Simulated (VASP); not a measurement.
Write the native input for VASP 6.6.1 that does the following.

* Task: single point
* Functional: PBE
* Potentials or basis: VASP PAW PBE potentials, release 64 (Li_sv, F)
* Cutoff: 750 eV
* k mesh: 10 × 10 × 10
* Occupations: gaussian, width 0.02 eV
* Spin: no spin polarisation
* Dipole correction: no
* Further INCAR settings: ALGO = Normal; EDIFF = 1e-06; NBANDS = 12

The structure of LiF lies in POSCAR:

```
LiF
1.0
    0.0000000000      1.9708955370      1.9708955370
    1.9708955370      0.0000000000      1.9708955370
    1.9708955370      1.9708955370      0.0000000000
Li F
1 1
Direct
    0.0000000000      0.0000000000      0.0000000000
    0.5000000000      0.5000000000      0.5000000000
```

The input as run:

INCAR

```
SYSTEM = LiF
PREC = Accurate
ENCUT = 750
EDIFF = 1E-6
ISMEAR = 0
SIGMA = 0.02
LREAL = .False.
LASPH = .True.
NELM = 120
ALGO = Normal
ISIF = 2
LWAVE = .False.
LCHARG = .False.
GGA = PE
NBANDS = 12
GGA_COMPAT = .False.
```

KPOINTS

```
Automatic mesh
0
Gamma
  10 10 10
  0 0 0
```

Potentials or basis: VASP PAW PBE potentials, release 64 (Li_sv, F).

Launch:

```console
$ cat potpaw_PBE.64/Li_sv/POTCAR potpaw_PBE.64/F/POTCAR > POTCAR
$ mpirun -np 1 vasp_std > vasp.out
```

It gave:

```json
{
 "Pressure": "7.0 GPa",
 "Band gap on the k mesh": "9.68 eV"
}
```

Caveat: the cell stands under pressure.

It took 12 s on 1 thread of Intel Xeon 8481C, on a shared host, peak memory 0.15 GiB.
